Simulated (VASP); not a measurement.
Input of a VASP 6.6.1 run:

INCAR

```
PREC = Accurate
ENCUT = 600
EDIFF = 1E-6
ISMEAR = 0
SIGMA = 0.02
LREAL = F
LASPH = T
NELM = 200
ALGO = Normal
ISIF = 2
LWAVE = F
LCHARG = T
MAGMOM = 0 0 0 0 0 0 0 0 0 0 0 0 0 0 0
LORBIT = 11
LSORBIT = T
GGA_COMPAT = F
LORBMOM = T
LMAXMIX = 4
LVHAR = T
NBANDS = 59
```

Contents of KPOINTS:

```
Automatic mesh
0
Gamma
  8 8 6
```

Contents of POSCAR:

```
TiPbO3
1.0
    3.8537943827      0.0000000000      0.0000000000
    0.0000000000      3.8537943827      0.0000000000
    0.0000000000      0.0000000000      4.0574246188
Ti Pb O
1 1 3
Direct
    0.5000000000      0.5000000000      0.5415049395
    0.0000000000      0.0000000000      0.0075125575
    0.5000000000      0.5000000000      0.1035205678
    0.5000000000      0.0000000000      0.6143309676
    0.0000000000      0.5000000000      0.6143309676
```

Potentials or basis: VASP PAW LDA potentials, release 64 (Ti_sv, Pb_d, O).

Launch:

```console
$ cat potpaw_LDA.64/Ti_sv/POTCAR potpaw_LDA.64/Pb_d/POTCAR potpaw_LDA.64/O/POTCAR > POTCAR
$ mpirun -np 1 vasp_ncl > vasp.out
```

Problem. Predict the largest force.

Solution. 0.176 eV/Å.

Problem. Predict the pressure.

Solution. 0.6 GPa.

Problem. Predict the net moment.

Solution. 0.00 μB per cell.

Stress tensor (GPa, compression positive):
```
0.52 0.00 0.00
0.00 0.52 0.00
0.00 0.00 0.71
```

The LDA single point with spin-orbit coupling behind this (5 atoms in its input) took 26 min of wall time on one MPI rank of Intel Xeon 8259CL. The host was shared with other jobs, which can slow a run.
